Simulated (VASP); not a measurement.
A run of VASP 6.6.1:

File INCAR:

```
SYSTEM = HfO2
ALGO = Normal
EDIFF = 1E-6
ENCUT = 600
GGA = PE
GGA_COMPAT = .FALSE.
ISIF = 2
ISMEAR = -5
LASPH = .TRUE.
LCHARG = .FALSE.
LREAL = .FALSE.
LWAVE = .FALSE.
NBANDS = 18
NELM = 120
PREC = Accurate
SIGMA = 0.05
```

Contents of KPOINTS:

```
k-points
0
G
  8 8 8
  0 0 0
```

Contents of POSCAR:

```
HfO2
1.0
    0.0000000000      2.5487984378      2.5487984378
    2.5487984378      0.0000000000      2.5487984378
    2.5487984378      2.5487984378      0.0000000000
Hf O
1 2
Direct
    0.0000000000      0.0000000000      0.0000000000
    0.7500000000      0.7500000000      0.7500000000
    0.2500000000      0.2500000000      0.2500000000
```

Potentials or basis: VASP PAW PBE potentials, release 64 (Hf_pv, O).

Run with:

```console
$ cat potpaw_PBE.64/Hf_pv/POTCAR potpaw_PBE.64/O/POTCAR > POTCAR
$ mpirun -np 1 vasp_std > vasp.out
```

Hardware: 1 thread of AMD EPYC 7R13 Processor (Zen 3), with other jobs on the host.

Problem. Estimate the wall time of this run.

Solution. Wall time 19 s on 1 thread of AMD EPYC 7R13 Processor (Zen 3), on a shared host, peak memory 0.15 GiB. Counts: scf iterations 13, k points 29.
